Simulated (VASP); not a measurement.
# Cu in VASP: single point with PBE

Aim: the single point of Cu with PBE.

Program: VASP 6.6.1. These are calculated values, not measurements. Logs are shortened: lines on timing, memory, paths and dates and some standing lists are left out, and cuts for length are marked.

## (1) The cell of the first run

The cell holds a slab with vacuum, 28 atoms: a = 7.700 Å, b = 7.700 Å, c = 15.630 Å, α = 90.00°, β = 90.00°, γ = 90.00°.

## (2) Single point, PBE

INCAR reads:

```
ALGO     = Normal         # electronic algorithm
EDIFF    = 1E-6           # SCF threshold, eV
ENCUT    = 520            # plane-wave cutoff, eV
GGA      = PE             # functional
ISIF     = 2              # what is computed and relaxed
ISMEAR   = 0              # smearing method
KPAR     = 2            
LASPH    = True           # aspherical terms in the spheres
LCHARG   = False          # write CHGCAR
LREAL    = Auto         
LWAVE    = False          # write WAVECAR
NBANDS   = 174            # bands
NCORE    = 2            
NELM     = 80             # most SCF steps
PREC     = Accurate       # precision mode
SIGMA    = 0.1            # smearing width, eV
```

KPOINTS reads:

```
k-points
0
Gamma
  3 3 1
```

POSCAR reads:

```
Cu
1.0
    7.7003928471      0.0000000000      0.0000000000
    0.0000000000      7.7003928471      0.0000000000
    0.0000000000      0.0000000000     15.6300000000
Cu
28
Direct
    0.0000000000      0.0000000000      0.3838771593
    0.3333333832      0.0000000000      0.3838771593
    0.6666666366      0.0000000000      0.3838771593
    0.0000000000      0.3333333832      0.3838771593
    0.3333333832      0.3333333832      0.3838771593
    0.6666666366      0.3333333832      0.3838771593
    0.0000000000      0.6666666366      0.3838771593
    0.3333333832      0.6666666366      0.3838771593
    0.6666666366      0.6666666366      0.3838771593
    0.1674023684      0.1673939272      0.4963839411
    0.4999925428      0.1678294894      0.4964117083
    0.8325719385      0.1674535346      0.4964293026
    0.1678158538      0.4999956595      0.4964055662
    0.4999765696      0.4999882573      0.4963408829
    0.8321279352      0.4999981269      0.4964303263
    0.1674345745      0.8325908986      0.4964073576
    0.4999948803      0.8321423500      0.4964241203
    0.8325490825      0.8325406414      0.4964500320
   -0.0000376604     -0.0000188302      0.6077194498
    0.3341298361     -0.0000127266      0.6090557262
    0.6658151216     -0.0000031167      0.6090814459
   -0.0000206483      0.3341430822      0.6090618682
    0.4997502175      0.4998769643      0.7116486884
    0.6694680521      0.3305385908      0.6116458093
   -0.0000111683      0.6658292767      0.6090748560
    0.3304944372      0.6695132446      0.6116154830
    0.6694320799      0.6694302619      0.6116735765
    0.3304366479      0.3304337909      0.6115822137
```

Potentials or basis: VASP PAW PBE potentials, release 64 (Cu).

Command:

```sh
$ cat potpaw_PBE.64/Cu/POTCAR > POTCAR
$ mpirun -np 4 vasp_std > vasp.out
```

OUTCAR:

```text
EDIFF = 1E-6
   ENCUT = 520
   GGA = PE
   ISIF = 2
   ISMEAR = 0
   LASPH = True
   LREAL = Auto
   NELM = 80
   PREC = Accurate

 ion  position               nearest neighbor table
   1  0.000  0.000  0.384-  10 2.53  16 2.53  12 2.53  18 2.53   3 2.57   7 2.57   4 2.57   2 2.57

   2  0.333  0.000  0.384-  10 2.53  16 2.53  11 2.53  17 2.53   3 2.57   8 2.57   5 2.57   1 2.57

   3  0.667  0.000  0.384-  12 2.53  18 2.53  11 2.53  17 2.53   2 2.57   1 2.57   9 2.57   6 2.57

   4  0.000  0.333  0.384-  10 2.53  12 2.53  13 2.53  15 2.53   7 2.57   6 2.57   1 2.57   5 2.57

   5  0.333  0.333  0.384-  10 2.52  13 2.52  11 2.52  14 2.53   6 2.57   8 2.57   2 2.57   4 2.57

   6  0.667  0.333  0.384-  12 2.52  11 2.52  15 2.52  14 2.53   5 2.57   9 2.57   4 2.57   3 2.57
[... 27 lines left out ...]
  20  0.334  1.000  0.609-  17 2.53  11 2.53  16 2.53  10 2.53  28 2.55  26 2.55  21 2.55  19 2.57

  21  0.666  1.000  0.609-  17 2.53  11 2.53  18 2.53  12 2.53  24 2.55  27 2.55  20 2.55  19 2.57

  22  1.000  0.334  0.609-  15 2.53  13 2.53  12 2.53  10 2.53  28 2.55  24 2.55  25 2.55  19 2.57

  23  0.500  0.500  0.712-  28 2.42  26 2.42  24 2.42  27 2.42
  24  0.669  0.331  0.612-  23 2.42  12 2.53  22 2.55  21 2.55  15 2.55  11 2.55  14 2.58  27 2.61
                            28 2.61
  25  1.000  0.666  0.609-  15 2.53  13 2.53  18 2.53  16 2.53  26 2.55  27 2.55  22 2.55  19 2.57

  26  0.330  0.670  0.612-  23 2.42  16 2.53  20 2.55  25 2.55  17 2.55  13 2.55  14 2.58  27 2.61
                            28 2.61
  27  0.669  0.669  0.612-  23 2.42  18 2.53  25 2.55  21 2.55  15 2.55  17 2.55  14 2.58  24 2.61
                            26 2.61
  28  0.330  0.330  0.612-  23 2.42  10 2.53  20 2.55  22 2.55  11 2.55  13 2.55  14 2.58  24 2.61
                            26 2.61

  LATTYP: Found a simple tetragonal cell.
 ALAT       =     7.7003928471
 C/A-ratio  =     2.0297665730

  Lattice vectors:

 A1 = (   7.7003928471,   0.0000000000,   0.0000000000)
 A2 = (   0.0000000000,   7.7003928471,   0.0000000000)
 A3 = (   0.0000000000,   0.0000000000,  15.6300000000)

Analysis of symmetry for initial positions (statically):
=====================================================================
 Subroutine PRICEL returns:
 Original cell was already a primitive cell.

 Routine SETGRP: Setting up the symmetry group for a
 simple tetragonal supercell.

 Subroutine GETGRP returns: Found  1 space group operations
 (whereof  1 operations were pure point group operations)
 out of a pool of 16 trial point group operations.

The static configuration has the point symmetry C_1 .

Analysis of symmetry for dynamics (positions and initial velocities):
=====================================================================
 Subroutine PRICEL returns:
 Original cell was already a primitive cell.

 Routine SETGRP: Setting up the symmetry group for a
 simple tetragonal supercell.

 Subroutine GETGRP returns: Found  1 space group operations
 (whereof  1 operations were pure point group operations)
 out of a pool of 16 trial point group operations.

The dynamic configuration has the point symmetry C_1 .

 Subroutine INISYM returns: Found  1 space group operations
 (whereof  1 operations are pure point group operations),
 and found     1 'primitive' translations

----------------------------------------------------------------------------------------

                                     Primitive cell

  volume of cell :     926.7973

  direct lattice vectors                    reciprocal lattice vectors
     7.700392847  0.000000000  0.000000000     0.129863504  0.000000000  0.000000000
     0.000000000  7.700392847  0.000000000     0.000000000  0.129863504  0.000000000
     0.000000000  0.000000000 15.630000000     0.000000000  0.000000000  0.063979527

  length of vectors
     7.700392847  7.700392847 15.630000000     0.129863504  0.129863504  0.063979527

  position of ions in fractional coordinates (direct lattice)
     0.000000000  0.000000000  0.383877159
     0.333333383  0.000000000  0.383877159
     0.666666637  0.000000000  0.383877159
     0.000000000  0.333333383  0.383877159
     0.333333383  0.333333383  0.383877159
     0.666666637  0.333333383  0.383877159
[... 20 lines left out ...]
     0.669432080  0.669430262  0.611673577
     0.330436648  0.330433791  0.611582214

  ion indices of the primitive-cell ions
   primitive index   ion index
                 1           1
                 2           2
                 3           3
                 4           4
                 5           5
                 6           6
[... 20 lines left out ...]
                27          27
                28          28

----------------------------------------------------------------------------------------

 KPOINTS: k-points

Automatic generation of k-mesh.
 Grid dimensions read from file:
 generate k-points for:    3    3    1

 Generating k-lattice:

  Cartesian coordinates                     Fractional coordinates (reciprocal lattice)
     0.043287835  0.000000000  0.000000000     0.333333333  0.000000000  0.000000000
     0.000000000  0.043287835  0.000000000     0.000000000  0.333333333  0.000000000
     0.000000000  0.000000000  0.063979527     0.000000000  0.000000000  1.000000000

  Length of vectors
     0.043287835  0.043287835  0.063979527

  Shift w.r.t. Gamma in fractional coordinates (k-lattice)
     0.000000000  0.000000000  0.000000000

 Subroutine IBZKPT returns following result:
 ===========================================

 Found      5 irreducible k-points:

 Following reciprocal coordinates:
            Coordinates               Weight
  0.000000  0.000000  0.000000      1.000000
  0.333333  0.000000  0.000000      2.000000
  0.000000  0.333333  0.000000      2.000000
  0.333333  0.333333  0.000000      2.000000
 -0.333333  0.333333  0.000000      2.000000
   k-points           NKPTS =      5   k-points in BZ     NKDIM =      5   number of bands    NBANDS=    174
   number of dos      NEDOS =    301   number of ions     NIONS =     28
   total plane-waves  NPLWV = 432000
   dimension x,y,z NGX =    60 NGY =   60 NGZ =  120
   dimension x,y,z NGXF=   120 NGYF=  120 NGZF=  240
   ions per type =              28
   NGX,Y,Z   is equivalent  to a cutoff of  12.95, 12.95, 12.76 a.u.
   NGXF,Y,Z  is equivalent  to a cutoff of  25.91, 25.91, 25.53 a.u.
 SYSTEM =  unknown system
   PREC   = accura    normal or accurate (medium, high low for compatibility)
   ISTART =      0    job   : 0-new  1-cont  2-samecut
   ICHARG =      2    charge: 1-file 2-atom 10-const
   ISPIN  =      1    spin polarized calculation?
   LNONCOLLINEAR =      F non collinear calculations
   LSORBIT =      F    spin-orbit coupling
   LASPH  =      T    aspherical Exc in radial PAW
   ENCUT  =  520.0 eV  38.22 Ry    6.18 a.u.  14.32 14.32 29.06*2*pi/ulx,y,z
   NELM   =     80;   NELMIN=  2; NELMDL= -5     # of ELM steps
   EDIFF  = 0.1E-05   stopping-criterion for ELM
   LREAL  =      T    real-space projection
   EDIFFG = 0.1E-04   stopping-criterion for IOM
   NSW    =      0    number of steps for IOM
   IBRION =     -1    ionic relax: 0-MD 1-quasi-New 2-CG
   NFREE  =      0    steps in history (QN), initial steepest desc. (CG)
   ISIF   =      2    stress and relaxation
   ISYM   =      2    0-nonsym 1-usesym 2-fastsym
   POTIM  = 0.5000    time-step for ionic-motion
   TEBEG  =    0.0;   TEEND  =   0.0 temperature during run
   PSTRESS=    0.0 pullay stress
   NELECT =     308.0000    total number of electrons
   NUPDOWN=      -1.0000    fix difference up-down
   EMIN   =  10.00;   EMAX   =-10.00  energy-range for DOS
   EFERMI =   0.00;   METHOD = LEGACY
   ISMEAR =     0;   SIGMA  =   0.10  broadening in eV -4-tet -1-fermi 0-gaus
   EFERMI_NEDOS =   21; number of points for ismear=-14 and -15
   IALGO  =     38    algorithm
   IMIX   =      4    mixing-type and parameters
     AMIX     =   0.40;   BMIX     =  1.00
     AMIX_MAG =   1.60;   BMIX_MAG =  1.00
  volume/ion in A,a.u.               =      33.10       223.37
  Fermi-wavevector in a.u.,A,eV,Ry     =   1.133958  2.142869 17.495186  1.285860
  Thomas-Fermi vector in A             =   2.270661
   LORBIT       =      0    0 simple, 1 ext, 2 COOP (PROOUT), +10 PAW based schemes
   GGA     = PE    functional components
   LHFCALC =     F    Hartree Fock is set to
   AEXX    =    0.0000 exact exchange contribution
   IVDW    =     0    specifies the selected vdW correction
   LEPSILON=     F    determine dielectric tensor
   LRPA    =     F    only Hartree local field effects (RPA)
 non-spin polarized calculation
 Gauss-broadening in eV      SIGMA  =   0.10
  energy-cutoff  :      520.00
  volume of cell :      926.80
 maximum number of plane-waves:     24995
 NGX is ok and might be reduce to    60

 number of electron     307.9999618 magnetization

 Free energy of the ion-electron system (eV)
  ---------------------------------------------------
  ext. energy  EPLUGINS =         0.00000000
  ---------------------------------------------------
  free energy    TOTEN  =       -93.21030635 eV

  energy without entropy =      -93.18425967  energy(sigma->0) =      -93.19728301

 E-fermi :  -0.1080     XC(G=0):  -5.7794

 val. band max:       -0.1676159781   @ k =   0.0000   0.3333   0.0000
 cond. band min:       0.0988142012   @ k =   0.3333   0.3333   0.0000
 fundamental gap:      0.2664301792
 Fermi energy:        -0.1079640565

 k-point     1 :       0.0000    0.0000    0.0000
  band No.  band energies     occupation
      1      -8.4399      2.00000
      2      -6.1731      2.00000
      3      -6.1337      2.00000
      4      -6.1337      2.00000
      5      -6.1049      2.00000
      6      -5.9818      2.00000
[... 834 lines left out ...]
    165       1.8935      0.00000
    166       1.9115      0.00000
 [bands above 166 left out]

------------------------ aborting loop because EDIFF is reached ----------------------------------------

  FORCE on cell =-STRESS in cart. coord.  units (eV):
  Direction    XX          YY          ZZ          XY          YZ          ZX
  --------------------------------------------------------------------------------------
  -------------------------------------------------------------------------------------
  Total       -7.5212776     -7.5212925      0.4468378     -0.0005060      0.0057359      0.0115355
  in kB      -13.0022184    -13.0022442      0.7724595     -0.0008748      0.0099158      0.0199417
  external PRESSURE =      -8.4106677 kB  Pullay stress =       0.0000000 kB

 VOLUME and BASIS-vectors are now :
 -----------------------------------------------------------------------------
  energy-cutoff  :      520.00
  volume of cell :      926.80
      direct lattice vectors                 reciprocal lattice vectors
     7.700392847  0.000000000  0.000000000     0.129863504  0.000000000  0.000000000
     0.000000000  7.700392847  0.000000000     0.000000000  0.129863504  0.000000000
     0.000000000  0.000000000 15.630000000     0.000000000  0.000000000  0.063979527

 POSITION                                       TOTAL-FORCE (eV/Angst)
 -----------------------------------------------------------------------------------
      0.00000      0.00000      6.00000        -0.001625     -0.000834      0.001104
      2.56680      0.00000      6.00000        -0.001427     -0.000475     -0.039439
      5.13359      0.00000      6.00000         0.002748     -0.000436     -0.037497
      0.00000      2.56680      6.00000        -0.000893     -0.001746     -0.038947
      2.56680      2.56680      6.00000        -0.014155     -0.014132     -0.000799
      5.13359      2.56680      6.00000         0.014253     -0.014302     -0.000132
[... 20 lines left out ...]
      5.15489      5.15488      9.56046         0.012239      0.012937      0.010155
      2.54449      2.54447      9.55903        -0.011275     -0.010544      0.012066
 -----------------------------------------------------------------------------------
    total drift:                               -0.000497     -0.000228      0.007100

  FREE ENERGIE OF THE ION-ELECTRON SYSTEM (eV)
  ---------------------------------------------------
  free  energy   TOTEN  =       -93.2103063504 eV

  energy  without entropy=      -93.1842596682  energy(sigma->0) =      -93.19728301
```

Wall time 12 min (4 MPI ranks of Oxide Virtual Turin-like, shared host); peak memory 0.63 GiB.

Results:

| Property | Result |
| --- | --- |
| Free energy | -93.2103 eV |
| Largest force | 0.041 eV/Å |
| Band gap on the k mesh | zero (bands 154 and 155 overlap by 1.06 eV) |

Forces on the atoms (eV/Å):
```
Cu  -0.002 -0.001  0.001
Cu  -0.001  0.000 -0.039
Cu   0.003  0.000 -0.037
Cu  -0.001 -0.002 -0.039
Cu  -0.014 -0.014 -0.001
Cu   0.014 -0.014  0.000
Cu  -0.001  0.002 -0.038
Cu  -0.014  0.014  0.000
Cu   0.014  0.014  0.000
Cu   0.000  0.001 -0.002
Cu   0.001  0.006 -0.006
Cu  -0.002 -0.001 -0.005
Cu   0.006  0.001 -0.005
Cu   0.001  0.000  0.004
Cu  -0.006  0.001 -0.007
Cu  -0.001 -0.002 -0.004
Cu   0.001 -0.006 -0.006
Cu  -0.001  0.000 -0.006
Cu   0.001  0.001  0.024
Cu   0.000  0.000  0.021
Cu   0.000  0.000  0.020
Cu   0.000  0.000  0.021
Cu   0.002  0.001  0.041
Cu   0.011 -0.013  0.010
Cu   0.000  0.000  0.020
Cu  -0.013  0.011  0.011
Cu   0.012  0.013  0.010
Cu  -0.011 -0.011  0.012
```

Caveat: there is no dipole correction, which matters where the two faces differ.

The gap in the log of VASP goes by the Fermi energy; the results here count the filled bands.